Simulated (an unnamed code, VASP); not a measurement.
## One calculation of Ir2C3, two programs

INCAR

```
SYSTEM = Ir2C3
  PREC = Accurate
  ENCUT = 600
  EDIFF = 1E-6
  ISMEAR = 0
  SIGMA = 0.1
  LREAL = .FALSE.
  LASPH = .TRUE.
  NELM = 100
  ALGO = Normal
  ISIF = 3
  LWAVE = .FALSE.
  LCHARG = .FALSE.
  GGA = PE
  IBRION = 2
  NSW = 100
  EDIFFG = -0.01
```

The input KPOINTS:

```
regular mesh
0
G
  12 12 14
  0 0 0
```

The input POSCAR:

```
Ir2C3
1.0
    5.5717624496      0.0000000000      0.0000000000
   -2.7858812248      4.8252878252      0.0000000000
    0.0000000000      0.0000000000      2.6600596189
Ir C
2 3
Direct
    0.6666666667      0.3333333333      0.5000000000
    0.3333333333      0.6666666667      0.5000000000
    0.5000000000      0.0000000000      0.0000000000
    0.0000000000      0.5000000000      0.0000000000
    0.5000000000      0.5000000000      0.0000000000
```

Input for the unnamed code:

```yaml
crystal:
  lattice:
    - [5.5717624496, 0.0, 0.0]
    - [-2.7858812248, 4.8252878252, 0.0]
    - [0.0, 0.0, 2.6600596189]
  atoms:
    - { symbol: Ir, position: [0.6666666667, 0.3333333333, 0.5] }
    - { symbol: Ir, position: [0.3333333333, 0.6666666667, 0.5] }
    - { symbol: C, position: [0.5, 0.0, 0.0] }
    - { symbol: C, position: [0.0, 0.5, 0.0] }
    - { symbol: C, position: [0.5, 0.5, 0.0] }
basis:
  ecutwfc: 420
kpoints:
  mp_grid: { grid: [12, 12, 14] }
hamiltonian:
  xc: pbe
scf:
  occupations: { method: gaussian, width: 0.1 }
output:
  forces: true
  stress: true
  eigenvalues: true
relax:
  adjacent_minimum: "off"
  f_tol: 0.01
  max_steps: 80
  cell: { stress_tol: 0.05 }
```

Alike in both runs: task relaxation of cell and atoms; functional PBE; k mesh 12 × 12 × 14; occupations gaussian, width 0.1 eV; no spin polarisation.

```csv
,VASP,unnamed code
version,VASP 6.6.1,unnamed code
potentials or method,"VASP PAW PBE potentials, release 64 (Ir, C)","scalar-relativistic, plane waves, PAW"
plane-wave cutoff (eV),600,420
valence electrons in the cell,30,46
```

VASP gave:

```
gap on the k mesh at the Fermi level, each at its own relaxed structure (eV)  : none
relaxed volume (Å³/atom)                                                      : 14.46
relaxed length of the cell vector where the two differ most in proportion (Å) : 5.609
```

Question: Estimate the unnamed code's values.

Answer: gap on the k mesh at the Fermi level, each at its own relaxed structure (eV): none; relaxed volume (Å³/atom): 14.35; relaxed length of the cell vector where the two differ most in proportion (Å): 5.593.

A gap of «none» marks a metal or a gap that the smearing closes. VASP's potentials hold 30 valence electrons a cell and the unnamed code's 46, so a difference there can come from the potentials and not from the codes.

Spin-orbit coupling is off throughout.

Cost of the runs:

|  | unnamed code | VASP |
| --- | --- | --- |
| wall time | 36 s | not given |
| run on | 1 thread | 1 core |
| processor | Intel Xeon 6975P-C (Granite Rapids) | AMD EPYC 9R45 (Zen 5) |
| launch command | `dft run input.yaml --threads 1 --pin off --max-ram 2560MiB --backend cpu --events-out ev --progress --plain --runs-dir out` | `mpirun -np 1 vasp_std > vasp.out` |

Each run was timed once on a shared host, so it is rough. The unnamed code's time covers its whole relaxation, of 4 steps. The unnamed code was a development build. These times show the scale of the cost.
